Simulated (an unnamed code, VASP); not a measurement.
**Ta: VASP beside the unnamed code**

```
Ta
1.0
    -1.62780    1.62780    1.62780
     1.62780   -1.62780    1.62780
     1.62780    1.62780   -1.62780
Ta
1
Direct
  0.00000 0.00000 0.00000
```

Alike in both runs: functional LDA; k mesh 16 × 16 × 16; occupations fermi-dirac, width 0.15 eV; no spin polarisation.

The unnamed code relaxed the structure, and its values are those at the end. VASP's run is a single point on that final structure, the one shown.

|  | VASP | unnamed code |
| --- | --- | --- |
| version | VASP 6.6.1 | unnamed code |
| potentials or method | VASP PAW LDA potentials, release 64 (Ta_pv), cutoff 520 eV | scalar-relativistic, plane waves, PAW |
| valence electrons in the cell | 11 | 13 |

The unnamed code gave:

```
gap on the k mesh at the Fermi level (eV) : none
pressure (GPa)                            : 0.0
```

Estimate VASP's values.

gap on the k mesh at the Fermi level (eV): none; pressure (GPa): 0.9.

LDA's correlation is that of Perdew and Zunger in VASP and of Perdew and Wang (1992) in the unnamed code. A gap of «none» marks a metal or a gap that the smearing closes. VASP's potentials hold 11 valence electrons a cell and the unnamed code's 13, so a difference there can come from the potentials and not from the codes.

Spin-orbit coupling is off throughout.

Time and hardware:

- unnamed code: 1.2 s of wall time on 4 threads of an Intel Xeon 6975P-C (Granite Rapids), started by `dft run input.yaml --threads 4 --pin off --max-ram 10240MiB --backend cpu --events-out ev --progress --plain --runs-dir out`.

Each time is that of a single run on a shared host, so it is rough. The unnamed code's time covers its whole relaxation, of 4 steps. The unnamed code was a development build. These times show the scale of the cost.
